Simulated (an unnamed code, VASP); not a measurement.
## Two plane-wave programs on SnTe

```
CELL_PARAMETERS angstrom
0.00000 3.20491 3.20491
3.20491 0.00000 3.20491
3.20491 3.20491 0.00000
ATOMIC_POSITIONS crystal
Sn 0.00000 0.00000 0.00000
Te 0.50000 0.50000 0.50000
```

Alike in both runs: task relaxation of cell and atoms; functional PBE; k mesh 10 × 10 × 10; occupations gaussian, width 0.01 eV; no spin polarisation.

|  | VASP | unnamed code |
| --- | --- | --- |
| version | VASP 6.6.1 | unnamed code |
| potentials or method | VASP PAW PBE potentials, release 64 (Sn_d, Te) | scalar-relativistic, plane waves, PAW |
| plane-wave cutoff (eV) | 500 | 420 |
| valence electrons in the cell | 20 | 30 |

```csv
,VASP,unnamed code,unnamed code less VASP
"gap on the k mesh at the Fermi level, each at its own relaxed structure (eV)",0.05,0.05,+0.001
relaxed volume (Å³/atom),32.92,32.92,0.000
relaxed length of the cell vector where the two differ most in proportion (Å),4.532,4.532,0.0000
```

VASP's potentials hold 20 valence electrons a cell and the unnamed code's 30, so a difference there can come from the potentials and not from the codes.

Spin-orbit coupling is off throughout. Noted on VASP's run: the relaxation stopped at its first step, so nothing moved.

Time and hardware:

|  | VASP | unnamed code |
| --- | --- | --- |
| wall time | not given | 3 s |
| run on | 1 core | 4 threads |
| processor | Intel Xeon 8259CL | Intel Xeon at 2.7 GHz |
| launch command | `mpirun -np 1 vasp_std > vasp.out` | `dft run input.yaml --threads 4 --pin off --max-ram 6144MiB --backend cpu --events-out ev --progress --plain --runs-dir out` |

Each run was timed once on a host shared with other jobs, which can slow it. The unnamed code's time covers its whole relaxation, of 2 steps. The unnamed code was a development build.
